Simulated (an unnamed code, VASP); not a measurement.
# Mg3TiB4 in VASP and in the unnamed code

```
Mg Ti B
1.0
    -2.84395    2.84395    2.84395
     2.84395   -2.84395    2.84395
     2.84395    2.84395   -2.84395
Mg Ti B
3 1 4
Direct
  0.00000 0.50000 0.50000
  0.50000 0.00000 0.50000
  0.50000 0.50000 0.00000
  0.00000 0.00000 0.00000
  0.50000 0.00000 0.00000
  0.00000 0.50000 0.00000
  0.00000 0.00000 0.50000
  0.50000 0.50000 0.50000
```

Alike in both runs: functional PBE; k mesh 10 × 10 × 10; occupations gaussian, width 0.1 eV; no spin polarisation.

The unnamed code relaxed the structure, and its values are those at the end. VASP's run is a single point on that final structure, the one shown.

```csv
,VASP,unnamed code
version,VASP 6.6.1,unnamed code
potentials or method,"VASP PAW PBE potentials, release 64 (Mg, Ti_sv, B)","scalar-relativistic, plane waves, PAW"
plane-wave cutoff (eV),520,420
valence electrons in the cell,30,54
```

The unnamed code gave:

* gap on the k mesh at the Fermi level (eV): none
* pressure (GPa): 0.0

What did VASP give for the same quantities?

gap on the k mesh at the Fermi level (eV): none; pressure (GPa): -0.2.

A gap of «none» marks a metal or a gap that the smearing closes. The functional is the same, so the differences come from potentials, cutoffs and numerics. VASP's potentials hold 30 valence electrons a cell and the unnamed code's 54, so a difference there can come from the potentials and not from the codes.

Run times:

- unnamed code: 34 s of wall time on 1 thread of an Arm Neoverse V2, started by `dft run input.yaml --threads 1 --pin off --max-ram 2048MiB --backend cpu --events-out ev --progress --plain --runs-dir out`.

Each time is that of a single run on a shared host, so it is rough. The unnamed code's time covers its whole relaxation, of 4 steps. The unnamed code was a development build.
